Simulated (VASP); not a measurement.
# Te2MoPtS2 (an interface model) in VASP: single point with LDA

Aim: the single point of Te2MoPtS2 (an interface model) with LDA.

All numbers are computed with VASP 6.6.1; they aren't measurements. Logs are shortened: lines on timing, memory, paths and dates and some standing lists are left out, and cuts for length are marked.

## 1. The cell of the first run

The cell holds layers of an interface, 6 atoms: a = 3.490 Å, b = 3.490 Å, c = 24.080 Å, α = 90.00°, β = 90.00°, γ = 120.00°.

## 2. Single point, LDA

File INCAR:

```
SYSTEM = Te2MoPtS2
  ALGO = Normal
  DIPOL = 0.5 0.5 0.512
  EDIFF = 1E-6
  ENCUT = 400
  GGA = CA
  GGA_COMPAT = .FALSE.
  IDIPOL = 3
  ISIF = 2
  ISMEAR = 0
  LASPH = .TRUE.
  LCHARG = .TRUE.
  LDIPOL = .TRUE.
  LELF = .TRUE.
  LREAL = .FALSE.
  LVACPOTAV = .TRUE.
  LVHAR = .TRUE.
  LWAVE = .FALSE.
  NBANDS = 33
  NELM = 120
  NELMDL = -8
  PREC = Accurate
  SIGMA = 0.04
```

File KPOINTS:

```
k-points
0
G
  12 12 1
  0 0 0
```

File POSCAR:

```
Te2MoPtS2
1.0
    3.4900283493      0.0000000000      0.0000000000
   -1.7450141747      3.0224532104      0.0000000000
    0.0000000000      0.0000000000     24.0800000000
Te Mo S Pt
2 1 2 1
Direct
    0.6666666667      0.3333333333      0.3123169113
    0.6666666667      0.3333333333      0.4607968136
    0.3333333333      0.6666666667      0.3864106784
    0.3333333333      0.6666666667      0.5865015185
    0.0000000000      0.0000000000      0.6886443105
    0.6666666667      0.3333333333      0.6375889039
```

Potentials or basis: VASP PAW LDA potentials, release 64 (Te, Mo_sv, S, Pt).

Started as:

```console
$ cat potpaw_LDA.64/Te/POTCAR potpaw_LDA.64/Mo_sv/POTCAR potpaw_LDA.64/S/POTCAR potpaw_LDA.64/Pt/POTCAR > POTCAR
$ mpirun -np 1 vasp_std > vasp.out
```

OUTCAR:

```text
SYSTEM = Te2MoPtS2
   EDIFF = 1E-6
   ENCUT = 400
   GGA = CA
   ISIF = 2
   ISMEAR = 0
   LASPH = .TRUE.
   LREAL = .FALSE.
   NELM = 120
   NELMDL = -8
   PREC = Accurate

 ion  position               nearest neighbor table
   1  0.667  0.333  0.312-   3 2.69   3 2.69   3 2.69   2 3.58
   2  0.667  0.333  0.461-   3 2.70   3 2.70   3 2.70   1 3.58
   3  0.333  0.667  0.386-   1 2.69   1 2.69   1 2.69   2 2.70   2 2.70   2 2.70
   4  0.333  0.667  0.587-   6 2.36   6 2.36   6 2.36
   5  0.000  0.000  0.689-   6 2.36   6 2.36   6 2.36
   6  0.667  0.333  0.638-   5 2.36   5 2.36   5 2.36   4 2.36   4 2.36   4 2.36

  LATTYP: Found a hexagonal cell.
 ALAT       =     3.4900283493
 C/A-ratio  =     6.8996574211

  Lattice vectors:

 A1 = (   3.4900283493,   0.0000000000,   0.0000000000)
 A2 = (  -1.7450141747,   3.0224532104,   0.0000000000)
 A3 = (   0.0000000000,   0.0000000000,  24.0800000000)

Analysis of symmetry for initial positions (statically):
=====================================================================
 Subroutine PRICEL returns:
 Original cell was already a primitive cell.

 Routine SETGRP: Setting up the symmetry group for a
 hexagonal supercell.

 Subroutine GETGRP returns: Found  6 space group operations
 (whereof  6 operations were pure point group operations)
 out of a pool of 24 trial point group operations.

The static configuration has the point symmetry C_3v.

Analysis of symmetry for dynamics (positions and initial velocities):
=====================================================================
 Subroutine PRICEL returns:
 Original cell was already a primitive cell.

 Routine SETGRP: Setting up the symmetry group for a
 hexagonal supercell.

 Subroutine GETGRP returns: Found  6 space group operations
 (whereof  6 operations were pure point group operations)
 out of a pool of 24 trial point group operations.

The dynamic configuration has the point symmetry C_3v.

 Subroutine INISYM returns: Found  6 space group operations
 (whereof  6 operations are pure point group operations),
 and found     1 'primitive' translations

----------------------------------------------------------------------------------------

                                     Primitive cell

  volume of cell :     254.0066

  direct lattice vectors                    reciprocal lattice vectors
     3.490028349  0.000000000  0.000000000     0.286530624  0.165428533  0.000000000
    -1.745014175  3.022453210  0.000000000     0.000000000  0.330857066  0.000000000
     0.000000000  0.000000000 24.080000000     0.000000000  0.000000000  0.041528239

  length of vectors
     3.490028349  3.490028349 24.080000000     0.330857066  0.330857066  0.041528239

  position of ions in fractional coordinates (direct lattice)
     0.666666667  0.333333333  0.312316911
     0.666666667  0.333333333  0.460796814
     0.333333333  0.666666667  0.386410678
     0.333333333  0.666666667  0.586501519
     0.000000000  0.000000000  0.688644311
     0.666666667  0.333333333  0.637588904

  ion indices of the primitive-cell ions
   primitive index   ion index
                 1           1
                 2           2
                 3           3
                 4           4
                 5           5
                 6           6

----------------------------------------------------------------------------------------

 KPOINTS: k-points

Automatic generation of k-mesh.
 Grid dimensions read from file:
 generate k-points for:   12   12    1

 Generating k-lattice:

  Cartesian coordinates                     Fractional coordinates (reciprocal lattice)
     0.023877552  0.013785711  0.000000000     0.083333333  0.000000000  0.000000000
     0.000000000  0.027571422  0.000000000     0.000000000  0.083333333  0.000000000
     0.000000000  0.000000000  0.041528239     0.000000000  0.000000000  1.000000000

  Length of vectors
     0.027571422  0.027571422  0.041528239

  Shift w.r.t. Gamma in fractional coordinates (k-lattice)
     0.000000000  0.000000000  0.000000000

 Subroutine IBZKPT returns following result:
 ===========================================

 Found     19 irreducible k-points:

 Following reciprocal coordinates:
            Coordinates               Weight
  0.000000  0.000000  0.000000      1.000000
  0.083333  0.000000  0.000000      6.000000
  0.166667  0.000000  0.000000      6.000000
  0.250000  0.000000  0.000000      6.000000
  0.333333  0.000000  0.000000      6.000000
  0.416667  0.000000  0.000000      6.000000
[... 11 lines left out ...]
  0.333333  0.250000  0.000000     12.000000
  0.333333  0.333333  0.000000      2.000000
   k-points           NKPTS =     19   k-points in BZ     NKDIM =     19   number of bands    NBANDS=     33
   number of dos      NEDOS =    301   number of ions     NIONS =      6
   total plane-waves  NPLWV =  92160
   dimension x,y,z NGX =    24 NGY =   24 NGZ =  160
   dimension x,y,z NGXF=    48 NGYF=   48 NGZF=  320
   ions per type =               2   1   2   1
   NGX,Y,Z   is equivalent  to a cutoff of  11.43, 11.43, 11.05 a.u.
   NGXF,Y,Z  is equivalent  to a cutoff of  22.86, 22.86, 22.09 a.u.
 SYSTEM =  Te2MoPtS2
   PREC   = accura    normal or accurate (medium, high low for compatibility)
   ISTART =      0    job   : 0-new  1-cont  2-samecut
   ICHARG =      2    charge: 1-file 2-atom 10-const
   ISPIN  =      1    spin polarized calculation?
   LNONCOLLINEAR =      F non collinear calculations
   LSORBIT =      F    spin-orbit coupling
   LASPH  =      T    aspherical Exc in radial PAW
   ENCUT  =  400.0 eV  29.40 Ry    5.42 a.u.   5.69  5.69 39.27*2*pi/ulx,y,z
   NELM   =    120;   NELMIN=  2; NELMDL= -8     # of ELM steps
   EDIFF  = 0.1E-05   stopping-criterion for ELM
   LREAL  =      F    real-space projection
   EDIFFG = 0.1E-04   stopping-criterion for IOM
   NSW    =      0    number of steps for IOM
   IBRION =     -1    ionic relax: 0-MD 1-quasi-New 2-CG
   NFREE  =      0    steps in history (QN), initial steepest desc. (CG)
   ISIF   =      2    stress and relaxation
   ISYM   =      2    0-nonsym 1-usesym 2-fastsym
   POTIM  = 0.5000    time-step for ionic-motion
   TEBEG  =    0.0;   TEEND  =   0.0 temperature during run
   PSTRESS=    0.0 pullay stress
   NELECT =      48.0000    total number of electrons
   NUPDOWN=      -1.0000    fix difference up-down
   EMIN   =  10.00;   EMAX   =-10.00  energy-range for DOS
   EFERMI =   0.00;   METHOD = LEGACY
   ISMEAR =     0;   SIGMA  =   0.04  broadening in eV -4-tet -1-fermi 0-gaus
   EFERMI_NEDOS =   21; number of points for ismear=-14 and -15
   IALGO  =     38    algorithm
   IMIX   =      4    mixing-type and parameters
     AMIX     =   0.40;   BMIX     =  1.00
     AMIX_MAG =   1.60;   BMIX_MAG =  1.00
  volume/ion in A,a.u.               =      42.33       285.69
  Fermi-wavevector in a.u.,A,eV,Ry     =   0.939450  1.775303 12.008038  0.882566
  Thomas-Fermi vector in A             =   2.066763
   LORBIT       =      0    0 simple, 1 ext, 2 COOP (PROOUT), +10 PAW based schemes
   GGA     = CA    functional components
   LHFCALC =     F    Hartree Fock is set to
   AEXX    =    0.0000 exact exchange contribution
   IVDW    =     0    specifies the selected vdW correction
   LEPSILON=     F    determine dielectric tensor
   LRPA    =     F    only Hartree local field effects (RPA)
 non-spin polarized calculation
 Gauss-broadening in eV      SIGMA  =   0.04
  energy-cutoff  :      400.00
  volume of cell :      254.01
 maximum number of plane-waves:      4634
 NGX is ok and might be reduce to    24
   NGX = 11   NGY = 11   NGZ = 79

 dipolmoment           0.000000      0.000000     -0.002880 electrons x Angstroem

 number of electron      48.0000003 magnetization

 dipolmoment           0.000000      0.000000      0.018893 electrons x Angstroem

 Free energy of the ion-electron system (eV)
  ---------------------------------------------------
  ext. energy  EPLUGINS =         0.00000000
  ---------------------------------------------------
  free energy    TOTEN  =       -38.60328572 eV

  energy without entropy =      -38.60328572  energy(sigma->0) =      -38.60328572

 E-fermi :   1.4804     XC(G=0):  -5.9393

 val. band max:        1.1214735684   @ k =   0.3333   0.3333   0.0000
 cond. band min:       1.8737233426   @ k =   0.2500   0.2500   0.0000
 fundamental gap:      0.7522497742
 Fermi energy:         1.4804439194

 k-point     1 :       0.0000    0.0000    0.0000
  band No.  band energies     occupation
      1     -59.0781      2.00000
      2     -33.4596      2.00000
      3     -33.3060      2.00000
      4     -33.3060      2.00000
      5     -14.2325      2.00000
      6     -11.9128      2.00000
[... 25 lines left out ...]
     32       5.7717      0.00000
     33       6.1893      0.00000

 k-point     2 :       0.0833    0.0000    0.0000
  band No.  band energies     occupation
      1     -59.0774      2.00000
      2     -33.4573      2.00000
      3     -33.3161      2.00000
      4     -33.3083      2.00000
      5     -14.1376      2.00000
      6     -11.9109      2.00000
[... 25 lines left out ...]
     32       6.0079      0.00000
     33       6.5885      0.00000

 k-point     3 :       0.1667    0.0000    0.0000
  band No.  band energies     occupation
      1     -59.0753      2.00000
      2     -33.4512      2.00000
      3     -33.3433      2.00000
      4     -33.3146      2.00000
      5     -13.8640      2.00000
      6     -11.9375      2.00000
[... 25 lines left out ...]
     32       6.4690      0.00000
     33       6.9858      0.00000

 k-point     4 :       0.2500    0.0000    0.0000
  band No.  band energies     occupation
      1     -59.0724      2.00000
      2     -33.4427      2.00000
      3     -33.3802      2.00000
      4     -33.3232      2.00000
      5     -13.4496      2.00000
      6     -11.9966      2.00000
[... 25 lines left out ...]
     32       6.6800      0.00000
     33       7.0879      0.00000

 k-point     5 :       0.3333    0.0000    0.0000
  band No.  band energies     occupation
      1     -59.0695      2.00000
      2     -33.4342      2.00000
      3     -33.4167      2.00000
      4     -33.3318      2.00000
      5     -12.9762      2.00000
      6     -12.0517      2.00000
[... 424 lines left out ...]
 k-point    17 :       0.2500    0.2500    0.0000
  band No.  band energies     occupation
      1     -59.0666      2.00000
      2     -33.4262      2.00000
      3     -33.4257      2.00000
      4     -33.3675      2.00000
      5     -12.4130      2.00000
      6     -12.1197      2.00000
[... 25 lines left out ...]
     32       7.1266      0.00000
     33       7.5578      0.00000

 k-point    18 :       0.3333    0.2500    0.0000
  band No.  band energies     occupation
      1     -59.0655      2.00000
      2     -33.4282      2.00000
      3     -33.4226      2.00000
      4     -33.3820      2.00000
      5     -12.2222      2.00000
      6     -12.0928      2.00000
[... 25 lines left out ...]
     32       7.0357      0.00000
     33       7.2049      0.00000

 k-point    19 :       0.3333    0.3333    0.0000
  band No.  band energies     occupation
      1     -59.0652      2.00000
      2     -33.4214      2.00000
      3     -33.4180      2.00000
      4     -33.3981      2.00000
      5     -12.1539      2.00000
      6     -12.0818      2.00000
[... 25 lines left out ...]
     32       6.4984      0.00000
     33       7.2633      0.00000

------------------------ aborting loop because EDIFF is reached ----------------------------------------

  FORCE on cell =-STRESS in cart. coord.  units (eV):
  Direction    XX          YY          ZZ          XY          YZ          ZX
  --------------------------------------------------------------------------------------
  -------------------------------------------------------------------------------------
  Total        0.1420435      0.1420435      0.1470956     -0.0000000      0.0000000      0.0000000
  in kB        0.8959565      0.8959565      0.9278229     -0.0000000      0.0000000      0.0000000
  external PRESSURE =       0.9065786 kB  Pullay stress =       0.0000000 kB

 VOLUME and BASIS-vectors are now :
 -----------------------------------------------------------------------------
  energy-cutoff  :      400.00
  volume of cell :      254.01
      direct lattice vectors                 reciprocal lattice vectors
     3.490028349  0.000000000  0.000000000     0.286530624  0.165428533  0.000000000
    -1.745014175  3.022453210  0.000000000     0.000000000  0.330857066  0.000000000
     0.000000000  0.000000000 24.080000000     0.000000000  0.000000000  0.041528239

 POSITION                                       TOTAL-FORCE (eV/Angst)
 -----------------------------------------------------------------------------------
      1.74501      1.00748      7.52059         0.000000      0.000000     -0.064667
      1.74501      1.00748     11.09599        -0.000000      0.000000      0.057034
     -0.00000      2.01497      9.30477         0.000000     -0.000000      0.001138
     -0.00000      2.01497     14.12296         0.000000      0.000000      0.002166
      0.00000      0.00000     16.58255        -0.000000     -0.000000      0.002219
      1.74501      1.00748     15.35314        -0.000000      0.000000      0.002110
 -----------------------------------------------------------------------------------
    total drift:                                0.000000     -0.000000      0.000624

  FREE ENERGIE OF THE ION-ELECTRON SYSTEM (eV)
  ---------------------------------------------------
  free  energy   TOTEN  =       -38.6032857232 eV

  energy  without entropy=      -38.6032857232  energy(sigma->0) =      -38.60328572

 vacuum level on the upper side and lower side of the slab         6.666         6.342
```

Run time: 3.5 min. Hardware: 1 thread of Intel Xeon (Emerald Rapids), shared host; peak memory 0.31 GiB.

Results:

```
Free energy            : -38.6033 eV
Largest force          : 0.065 eV/Å
Band gap on the k mesh : 0.75 eV (least direct gap 1.01 eV)
```

Forces in eV/Å, atoms in the order of the input:
```
Te   0.000  0.000 -0.065
Te   0.000  0.000  0.057
Mo   0.000  0.000  0.001
S    0.000  0.000  0.002
S    0.000  0.000  0.002
Pt   0.000  0.000  0.002
```

Caveat: spin-orbit coupling is left out, which moves the levels of the heavy elements.
